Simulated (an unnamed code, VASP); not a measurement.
## KTi: VASP beside the unnamed code

```
K Ti
1.0
     3.74557    0.00000    0.00000
     0.00000    3.74557    0.00000
     0.00000    0.00000    3.74557
K Ti
1 1
Direct
  0.00000 0.00000 0.00000
  0.50000 0.50000 0.50000
```

Alike in both runs: task relaxation of cell and atoms; functional PBE; k mesh 4 × 4 × 4; occupations gaussian, width 0.1 eV; no spin polarisation.

```csv
,VASP,unnamed code
version,VASP 6.6.1,unnamed code
potentials or method,"VASP PAW PBE potentials, release 64 (K_sv, Ti_sv), cutoff 600 eV","scalar-relativistic, plane waves, PAW"
valence electrons in the cell,21,21
```

|  | VASP | unnamed code | unnamed code less VASP |
| --- | --- | --- | --- |
| gap on the k mesh at the Fermi level, each at its own relaxed structure (eV) | none | none | - |
| relaxed volume (Å³/atom) | 32.57 | 31.80 | -0.770 |
| relaxed cell length with the largest relative difference (Å) | 4.024 | 3.992 | -0.0320 |

A gap of «none» marks a metal or a gap that the smearing closes.

The k mesh is coarse, so the values compare programs but aren't converged. Noted on VASP's run: the volume moved by over 15 %.

How long it took:

|  | VASP | unnamed code |
| --- | --- | --- |
| wall time | not given | 3.4 s |
| run on | 1 core | 1 thread |
| processor | AMD EPYC 9R14 (Zen 4) | Arm Neoverse V1 |
| launch command | `mpirun -np 1 vasp_std > vasp.out` | `dft run input.yaml --threads 1 --pin off --max-ram 2560MiB --backend cpu --events-out ev --progress --plain --runs-dir out` |

Each run was timed once on a shared host, so it is rough. The unnamed code's time covers its whole relaxation, of 4 steps. The unnamed code was a development build.
